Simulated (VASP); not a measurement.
A run of VASP 6.6.1 is set up as follows.

Contents of POSCAR:

```
Ba2Al3C
1.0
    5.3863611800      0.0000000000      0.0000000000
   -2.6931805900      4.6647256158      0.0000000000
    0.0000000000      0.0000000000      6.7730948424
Ba Al C
2 3 1
Direct
    0.3333333333      0.6666666667      0.0000000000
    0.6666666667      0.3333333333      0.0000000000
    0.5000000000      0.0000000000      0.5000000000
    0.5000000000      0.5000000000      0.5000000000
    0.0000000000      0.5000000000      0.5000000000
    0.0000000000      0.0000000000      0.0000000000
```

INCAR.step1

```
SYSTEM = Ba2Al3C
ALGO     = Normal         ! electronic algorithm
EDIFF    = 1E-5           ! SCF threshold, eV
ENCUT    = 660            ! plane-wave cutoff, eV
GGA      = PE             ! functional
GGA_COMPAT= .FALSE.      
ISMEAR   = 0              ! smearing method
LASPH    = .TRUE.         ! aspherical terms in the spheres
LCHARG   = .FALSE.        ! write CHGCAR
LREAL    = .FALSE.        ! projectors in reciprocal space
LWAVE    = .TRUE.         ! write WAVECAR
NBANDS   = 26             ! bands
NELM     = 120            ! most SCF steps
PREC     = Accurate       ! precision mode
SIGMA    = 0.1            ! smearing width, eV
```

The input INCAR.step2:

```
SYSTEM = Ba2Al3C
ALGO     = Normal         ! electronic algorithm
EDIFF    = 1E-6           ! SCF threshold, eV
ENCUT    = 660            ! plane-wave cutoff, eV
GGA_COMPAT= .FALSE.      
ISIF     = 2              ! what is computed and relaxed
ISMEAR   = 0              ! smearing method
ISTART   = 1            
LASPH    = .TRUE.         ! aspherical terms in the spheres
LCHARG   = .TRUE.         ! write CHGCAR
LELF     = .TRUE.         ! ELF
LMIXTAU  = .TRUE.       
LREAL    = .FALSE.        ! projectors in reciprocal space
LVHAR    = .TRUE.       
LWAVE    = .FALSE.        ! write WAVECAR
METAGGA  = R2SCAN         ! meta-GGA
NBANDS   = 26             ! bands
NELM     = 120            ! most SCF steps
PREC     = Accurate       ! precision mode
SIGMA    = 0.1            ! smearing width, eV
```

File KPOINTS:

```
k-points
0
G
  6 6 4
  0 0 0
```

Potentials or basis: VASP PAW PBE potentials, release 64 (Ba_sv, Al, C).

The run is started by

```console
$ cat potpaw_PBE.64/Ba_sv/POTCAR potpaw_PBE.64/Al/POTCAR potpaw_PBE.64/C/POTCAR > POTCAR
$ cp INCAR.step1 INCAR
$ mpirun -np 1 vasp_std > vasp.out
$ cp INCAR.step2 INCAR
$ mpirun -np 1 vasp_std > vasp.out
```

Q: Predict the band gap on the k mesh.

A: Zero (an odd number of electrons rules out a gap without spin polarisation).

Q: Estimate the pressure.

A: 0.6 GPa.

Stress tensor (GPa, compression positive):
```
0.89 0.00 0.00
0.00 0.89 0.00
0.00 0.00 0.02
```

Caveat: the PAW data sets were made with another functional, which shifts forces and pressure a little; spin-orbit coupling is left out, which moves the levels of the heavy elements.

Timing: the r2SCAN single point behind this (6 atoms in its input) needed 9 min of wall time on one MPI rank of Intel Xeon 8259CL. The host was shared with other jobs.
